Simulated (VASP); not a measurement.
# NiSb (P6_3/mmc) in VASP: further runs

NiSb is run at these levels: PBEsol; tasks: relaxation of shape and atoms at fixed volume.

Program: VASP 6.6.1. These are calculated values, not measurements. Logs are shortened: lines on timing, memory, paths and dates and some standing lists are left out, and cuts for length are marked.

### 1 The cell of the first run

The structure is hexagonal, space group P6_3/mmc (No. 194). Conventional cell: a = 3.955 Å, b = 3.955 Å, c = 5.120 Å, α = 90.00°, β = 90.00°, γ = 120.00°. Ni (site symmetry -3m) has 2 Ni at 2.56 Å and 6 Sb at 2.62 Å within 3.4 Å. Sb (site symmetry -6m2) has 6 Ni at 2.62 Å and 6 Sb at 3.43 Å within 3.5 Å.

### 2 Relaxation of shape and atoms at fixed volume, PBEsol (17.34 Å³/atom)

File INCAR:

```
PREC = Accurate
ENCUT = 600
EDIFF = 1E-6
ISMEAR = 0
SIGMA = 0.1
LREAL = False
LASPH = True
NELM = 80
ALGO = Normal
ISIF = 4
LWAVE = False
LCHARG = False
GGA = PS
IBRION = 2
NSW = 50
EDIFFG = -0.01
```

File KPOINTS:

```
regular mesh
0
Gamma
  12 12 8
```

File POSCAR:

```
NiSb
1.0
    3.9547816361      0.0000000000      0.0000000000
   -1.9773908180      3.4249413633      0.0000000000
    0.0000000000      0.0000000000      5.1204711562
Ni Sb
2 2
Direct
    0.0000000000      0.0000000000      0.0000000000
    0.0000000000      0.0000000000      0.5000000000
    0.3333333333      0.6666666667      0.2500000000
    0.6666666667      0.3333333333      0.7500000000
```

Potentials or basis: VASP PAW PBE potentials, release 64 (Ni, Sb).

Run with:

```console
cat potpaw_PBE.64/Ni/POTCAR potpaw_PBE.64/Sb/POTCAR > POTCAR
mpirun -np 1 vasp_std > vasp.out
```

OUTCAR:

```text
PREC = Accurate
   ENCUT = 600
   EDIFF = 1E-6
   ISMEAR = 0
   LREAL = False
   LASPH = True
   NELM = 80
   ISIF = 4
   GGA = PS
   IBRION = 2
   NSW = 50
   EDIFFG = -0.01

 ion  position               nearest neighbor table
   1  0.000  0.000  0.000-   2 2.56   2 2.56   4 2.62   3 2.62   3 2.62   4 2.62   4 2.62   3 2.62

   2  0.000  0.000  0.500-   1 2.56   1 2.56   4 2.62   3 2.62   3 2.62   4 2.62   4 2.62   3 2.62

   3  0.333  0.667  0.250-   1 2.62   2 2.62   1 2.62   2 2.62   1 2.62   2 2.62   4 3.43   4 3.43
                             4 3.43   4 3.43   4 3.43   4 3.43
   4  0.667  0.333  0.750-   1 2.62   2 2.62   1 2.62   2 2.62   1 2.62   2 2.62   3 3.43   3 3.43
                             3 3.43   3 3.43   3 3.43   3 3.43

  LATTYP: Found a hexagonal cell.
 ALAT       =     3.9547816361
 C/A-ratio  =     1.2947544586

  Lattice vectors:

 A1 = (   3.9547816361,   0.0000000000,   0.0000000000)
 A2 = (  -1.9773908180,   3.4249413633,   0.0000000000)
 A3 = (   0.0000000000,   0.0000000000,   5.1204711562)

Analysis of symmetry for initial positions (statically):
=====================================================================
 Subroutine PRICEL returns:
 Original cell was already a primitive cell.

 Routine SETGRP: Setting up the symmetry group for a
 hexagonal supercell.

 Subroutine GETGRP returns: Found 24 space group operations
 (whereof 12 operations were pure point group operations)
 out of a pool of 24 trial point group operations.

The static configuration has the point symmetry D_3d.
 The point group associated with its full space group is D_6h.

Analysis of symmetry for dynamics (positions and initial velocities):
=====================================================================
 Subroutine PRICEL returns:
 Original cell was already a primitive cell.

 Routine SETGRP: Setting up the symmetry group for a
 hexagonal supercell.

 Subroutine GETGRP returns: Found 24 space group operations
 (whereof 12 operations were pure point group operations)
 out of a pool of 24 trial point group operations.

The dynamic configuration has the point symmetry D_3d.
 The point group associated with its full space group is D_6h.

 Subroutine INISYM returns: Found 24 space group operations
 (whereof 12 operations are pure point group operations),
 and found     1 'primitive' translations

----------------------------------------------------------------------------------------

                                     Primitive cell

  volume of cell :      69.3562

  direct lattice vectors                    reciprocal lattice vectors
     3.954781636  0.000000000  0.000000000     0.252858461  0.145987901  0.000000000
    -1.977390818  3.424941363  0.000000000     0.000000000  0.291975802  0.000000000
     0.000000000  0.000000000  5.120471156     0.000000000  0.000000000  0.195294528

  length of vectors
     3.954781636  3.954781636  5.120471156     0.291975802  0.291975802  0.195294528

  position of ions in fractional coordinates (direct lattice)
     0.000000000  0.000000000  0.000000000
     0.000000000  0.000000000  0.500000000
     0.333333333  0.666666667  0.250000000
     0.666666667  0.333333333  0.750000000

  ion indices of the primitive-cell ions
   primitive index   ion index
                 1           1
                 2           2
                 3           3
                 4           4

----------------------------------------------------------------------------------------

 KPOINTS: regular mesh

Automatic generation of k-mesh.
 Grid dimensions read from file:
 generate k-points for:   12   12    8

 Generating k-lattice:

  Cartesian coordinates                     Fractional coordinates (reciprocal lattice)
     0.021071538  0.012165658  0.000000000     0.083333333 -0.000000000  0.000000000
     0.000000000  0.024331317  0.000000000     0.000000000  0.083333333  0.000000000
     0.000000000  0.000000000  0.024411816     0.000000000  0.000000000  0.125000000

  Length of vectors
     0.024331317  0.024331317  0.024411816

  Shift w.r.t. Gamma in fractional coordinates (k-lattice)
     0.000000000  0.000000000  0.000000000

 Subroutine IBZKPT returns following result:
 ===========================================

 Found     95 irreducible k-points:

 Following reciprocal coordinates:
            Coordinates               Weight
  0.000000  0.000000  0.000000      1.000000
  0.083333 -0.000000  0.000000      6.000000
  0.166667 -0.000000  0.000000      6.000000
  0.250000 -0.000000  0.000000      6.000000
  0.333333  0.000000  0.000000      6.000000
  0.416667 -0.000000  0.000000      6.000000
[... 16 lines left out ...]
  0.250000 -0.000000  0.125000     12.000000
  0.333333  0.000000  0.125000     12.000000
 [... further k-points ...]
   k-points           NKPTS =     95   k-points in BZ     NKDIM =     95   number of bands    NBANDS=     19
   number of dos      NEDOS =    301   number of ions     NIONS =      4
   total plane-waves  NPLWV =  43008
   dimension x,y,z NGX =    32 NGY =   32 NGZ =   42
   dimension x,y,z NGXF=    64 NGYF=   64 NGZF=   84
   ions per type =               2   2
   NGX,Y,Z   is equivalent  to a cutoff of  13.45, 13.45, 13.64 a.u.
   NGXF,Y,Z  is equivalent  to a cutoff of  26.90, 26.90, 27.27 a.u.
 SYSTEM =  unknown system
   PREC   = accura    normal or accurate (medium, high low for compatibility)
   ISTART =      0    job   : 0-new  1-cont  2-samecut
   ICHARG =      2    charge: 1-file 2-atom 10-const
   ISPIN  =      1    spin polarized calculation?
   LNONCOLLINEAR =      F non collinear calculations
   LSORBIT =      F    spin-orbit coupling
   LASPH  =      T    aspherical Exc in radial PAW
   ENCUT  =  600.0 eV  44.10 Ry    6.64 a.u.   7.90  7.90 10.23*2*pi/ulx,y,z
   NELM   =     80;   NELMIN=  2; NELMDL= -5     # of ELM steps
   EDIFF  = 0.1E-05   stopping-criterion for ELM
   LREAL  =      F    real-space projection
   EDIFFG = -.1E-01   stopping-criterion for IOM
   NSW    =     50    number of steps for IOM
   IBRION =      2    ionic relax: 0-MD 1-quasi-New 2-CG
   NFREE  =      1    steps in history (QN), initial steepest desc. (CG)
   ISIF   =      4    stress and relaxation
   ISYM   =      2    0-nonsym 1-usesym 2-fastsym
   POTIM  = 0.5000    time-step for ionic-motion
   TEBEG  =    0.0;   TEEND  =   0.0 temperature during run
   PSTRESS=    0.0 pullay stress
   NELECT =      30.0000    total number of electrons
   NUPDOWN=      -1.0000    fix difference up-down
   EMIN   =  10.00;   EMAX   =-10.00  energy-range for DOS
   EFERMI =   0.00;   METHOD = LEGACY
   ISMEAR =     0;   SIGMA  =   0.10  broadening in eV -4-tet -1-fermi 0-gaus
   EFERMI_NEDOS =   21; number of points for ismear=-14 and -15
   IALGO  =     38    algorithm
   IMIX   =      4    mixing-type and parameters
     AMIX     =   0.40;   BMIX     =  1.00
     AMIX_MAG =   1.60;   BMIX_MAG =  1.00
  volume/ion in A,a.u.               =      17.34       117.01
  Fermi-wavevector in a.u.,A,eV,Ry     =   1.238093  2.339657 20.856033  1.532875
  Thomas-Fermi vector in A             =   2.372633
   LORBIT       =      0    0 simple, 1 ext, 2 COOP (PROOUT), +10 PAW based schemes
   GGA     = PS    functional components
   LHFCALC =     F    Hartree Fock is set to
   AEXX    =    0.0000 exact exchange contribution
   IVDW    =     0    specifies the selected vdW correction
   LEPSILON=     F    determine dielectric tensor
   LRPA    =     F    only Hartree local field effects (RPA)
 conjugate gradient relaxation of ions
 non-spin polarized calculation
 Gauss-broadening in eV      SIGMA  =   0.10
  energy-cutoff  :      600.00
  volume of cell :       69.36
 maximum number of plane-waves:      2352
 NGX is ok and might be reduce to    32

 number of electron      30.0000022 magnetization

 Free energy of the ion-electron system (eV)
  ---------------------------------------------------
  ext. energy  EPLUGINS =         0.00000000
  ---------------------------------------------------
  free energy    TOTEN  =       -22.66306771 eV

  energy without entropy =      -22.65442524  energy(sigma->0) =      -22.65874648

 E-fermi :   9.7016     XC(G=0): -11.5945

 val. band max:        9.6988581526   @ k =   0.0000   0.0000   0.0000
 cond. band min:       9.7050280926   @ k =   0.1667   0.1667   0.3750
 fundamental gap:      0.0061699400
 Fermi energy:         9.7016334864

 k-point     1 :       0.0000    0.0000    0.0000
  band No.  band energies     occupation
      1      -3.2079      2.00000
      2       1.3172      2.00000
      3       3.5366      2.00000
      4       5.7999      2.00000
      5       5.7999      2.00000
      6       6.5641      2.00000
[... 11 lines left out ...]
     18      12.7265      0.00000
     19      13.6825      0.00000

 k-point     2 :       0.0833   -0.0000    0.0000
  band No.  band energies     occupation
      1      -3.1219      2.00000
      2       1.3104      2.00000
      3       3.6335      2.00000
      4       5.7826      2.00000
      5       5.8182      2.00000
      6       6.5321      2.00000
[... 11 lines left out ...]
     18      13.5435      0.00000
     19      13.6382      0.00000

 k-point     3 :       0.1667   -0.0000    0.0000
  band No.  band energies     occupation
      1      -2.8662      2.00000
      2       1.2743      2.00000
      3       3.9209      2.00000
      4       5.6777      2.00000
      5       5.8720      2.00000
      6       6.3878      2.00000
[... 11 lines left out ...]
     18      13.0421      0.00000
     19      14.2969      0.00000

 k-point     4 :       0.2500   -0.0000    0.0000
  band No.  band energies     occupation
      1      -2.4492      2.00000
      2       1.1590      2.00000
      3       4.3869      2.00000
      4       5.2175      2.00000
      5       5.9561      2.00000
      6       6.2162      2.00000
[... 407 lines left out ...]
     18      12.7853      0.00000
     19      14.5246      0.00000

 k-point    23 :       0.2500   -0.0000    0.1250
  band No.  band energies     occupation
      1      -2.3649      2.00000
      2       0.8846      2.00000
      3       4.3484      2.00000
      4       5.5347      2.00000
      5       5.9976      2.00000
      6       6.3123      2.00000
[... 11 lines left out ...]
     18      12.9073      0.00000
     19      14.1520      0.00000

 k-point    24 :       0.3333    0.0000    0.1250
  band No.  band energies     occupation
      1      -1.8108      2.00000
      2       0.7556      2.00000
      3       4.1473      2.00000
      4       5.2434      2.00000
      5       6.0880      2.00000
      6       6.4923      2.00000
[... 11 lines left out ...]
     18      12.9122      0.00000
     19      13.6406      0.00000

 [... further k-points ...]
[... 5 lines left out ...]
  --------------------------------------------------------------------------------------
  -------------------------------------------------------------------------------------
  Total       -1.5187625     -1.5187625     -1.4693526     -0.0000000      0.0000000     -0.0000000
  in kB      -35.0844674    -35.0844674    -33.9430629     -0.0000000      0.0000000     -0.0000000
  external PRESSURE =     -34.7039992 kB  Pullay stress =       0.0000000 kB

 VOLUME and BASIS-vectors are now :
 -----------------------------------------------------------------------------
  energy-cutoff  :      600.00
  volume of cell :       69.36
      direct lattice vectors                 reciprocal lattice vectors
     3.954781636  0.000000000  0.000000000     0.252858461  0.145987901  0.000000000
    -1.977390818  3.424941363  0.000000000     0.000000000  0.291975802  0.000000000
     0.000000000  0.000000000  5.120471156     0.000000000  0.000000000  0.195294528

 POSITION                                       TOTAL-FORCE (eV/Angst)
 -----------------------------------------------------------------------------------
      0.00000      0.00000      0.00000        -0.000000      0.000000     -0.000000
      0.00000      0.00000      2.56024        -0.000000      0.000000     -0.000000
     -0.00000      2.28329      1.28012        -0.000000      0.000000      0.000000
      1.97739      1.14165      3.84035         0.000000     -0.000000      0.000000
 -----------------------------------------------------------------------------------
    total drift:                                0.000000     -0.000000      0.000000

  FREE ENERGIE OF THE ION-ELECTRON SYSTEM (eV)
  ---------------------------------------------------
  free  energy   TOTEN  =       -22.6630677107 eV

  energy  without entropy=      -22.6544252393  energy(sigma->0) =      -22.65874648

 reached required accuracy - stopping structural energy minimisation
```

Wall time 60 s (1 thread of Intel Xeon 8481C, shared host); peak memory 0.31 GiB.

Results:

```yaml
Free_energy: -22.6631 eV
Pressure_after_relaxing: -3.5 GPa
Band_gap_on_the_k_mesh: zero (bands 15 and 16 overlap by 3.28 eV)
```

Stress tensor (GPa, compression positive):
```
-3.51  0.00  0.00
 0.00 -3.51  0.00
 0.00  0.00 -3.39
```

Final structure:
```cif
data_structure
_symmetry_space_group_name_H-M 'P 1'
_symmetry_Int_Tables_number 1
_cell_length_a 3.9548
_cell_length_b 3.9548
_cell_length_c 5.1205
_cell_angle_alpha 90.000
_cell_angle_beta 90.000
_cell_angle_gamma 120.000
_cell_volume 69.36
loop_
_atom_site_label
_atom_site_type_symbol
_atom_site_fract_x
_atom_site_fract_y
_atom_site_fract_z
_atom_site_occupancy
Ni1 Ni 0.00000 0.00000 0.00000 1
Ni2 Ni 0.00000 0.00000 0.50000 1
Sb1 Sb 0.33333 0.66667 0.25000 1
Sb2 Sb 0.66667 0.33333 0.75000 1
```

Levels at points of the mesh, in eV from the Fermi level:
| k point | band 12 | band 13 | band 14 | band 15 | band 16 | band 17 | band 18 | band 19 |
| --- | --- | --- | --- | --- | --- | --- | --- | --- |
| (0.00, 0.00, 0.00) | -1.29 | 0.00 | 0.54 | 0.54 | 2.41 | 2.41 | 3.02 | 3.98 |
| (0.50, 0.00, 0.00) | -1.84 | -1.57 | -1.35 | -1.28 | -0.40 | 1.15 | 3.38 | 3.93 |
| (0.00, 0.00, 0.50) | -2.05 | 0.23 | 0.23 | 2.02 | 2.02 | 2.02 | 2.02 | 5.12 |
| (0.50, 0.00, 0.50) | -1.89 | -1.77 | -1.77 | 0.18 | 0.18 | 1.63 | 1.63 | 5.18 |

Caveat: the PAW data sets were made with another functional, which shifts forces and pressure a little; spin-orbit coupling is left out, which moves the levels of the heavy elements. Spin polarisation is off, so any magnetic state and its effect on volume and gap are missing.

### 3 Relaxation of shape and atoms at fixed volume, PBEsol (17.84 Å³/atom)

This run uses another cell than the first one, of 17.84 Å³/atom.

File INCAR:

```
  ALGO = Normal
  EDIFF = 1E-6
  EDIFFG = -0.01
  ENCUT = 600
  GGA = PS
  IBRION = 2
  ISIF = 4
  ISMEAR = 0
  LASPH = True
  LCHARG = False
  LREAL = False
  LWAVE = False
  NELM = 100
  NSW = 50
  PREC = Accurate
  SIGMA = 0.1
```

File KPOINTS:

```
k-points
0
Gamma
  12 12 8
```

File POSCAR:

```
NiSb
1.0
    3.9928107155      0.0000000000      0.0000000000
   -1.9964053577      3.4578755122      0.0000000000
    0.0000000000      0.0000000000      5.1697094763
Ni Sb
2 2
Direct
    0.0000000000      0.0000000000      0.0000000000
    0.0000000000      0.0000000000      0.5000000000
    0.3333333333      0.6666666667      0.2500000000
    0.6666666667      0.3333333333      0.7500000000
```

Potentials or basis: VASP PAW PBE potentials, release 64 (Ni, Sb).

Run with:

```console
cat potpaw_PBE.64/Ni/POTCAR potpaw_PBE.64/Sb/POTCAR > POTCAR
mpirun -np 1 vasp_std > vasp.out
```

It took 72 s on 1 thread of Intel Xeon 8481C, shared host; peak memory 0.31 GiB.

The run converged. Its results:

| Item | Value |
| --- | --- |
| Free energy | -22.5990 eV |
| Pressure after relaxing | -6.5 GPa |
| Band gap on the k mesh | zero (bands 15 and 16 overlap by 3.15 eV) |

Stress tensor (GPa, compression positive):
```
-6.51  0.00  0.00
 0.00 -6.51  0.00
 0.00  0.00 -6.39
```

Final structure:
```
Ni Sb
1.0
     3.99281    0.00000    0.00000
    -1.99641    3.45788    0.00000
     0.00000    0.00000    5.16971
Ni Sb
2 2
Direct
  0.00000 0.00000 0.00000
  0.00000 0.00000 0.50000
  0.33333 0.66667 0.25000
  0.66667 0.33333 0.75000
```

Levels at points of the mesh, in eV from the Fermi level:
```tsv
k point	band 12	band 13	band 14	band 15	band 16	band 17	band 18	band 19
(0.00, 0.00, 0.00)	-1.22	0.01	0.54	0.54	2.35	2.35	3.01	3.86
(0.50, 0.00, 0.00)	-1.74	-1.49	-1.27	-1.21	-0.42	1.13	3.38	3.81
(0.00, 0.00, 0.50)	-1.94	0.15	0.15	1.97	1.97	1.97	1.97	5.03
(0.50, 0.00, 0.50)	-1.78	-1.68	-1.68	0.21	0.21	1.56	1.56	5.09
```

Caveat: the PAW data sets were made with another functional, which shifts forces and pressure a little; spin-orbit coupling is left out, which moves the levels of the heavy elements. Spin polarisation is off, so any magnetic state and its effect on volume and gap are missing.

(Part 1 of 2 ends here.)

The gap in the log of VASP goes by the Fermi energy; the results here count the filled bands.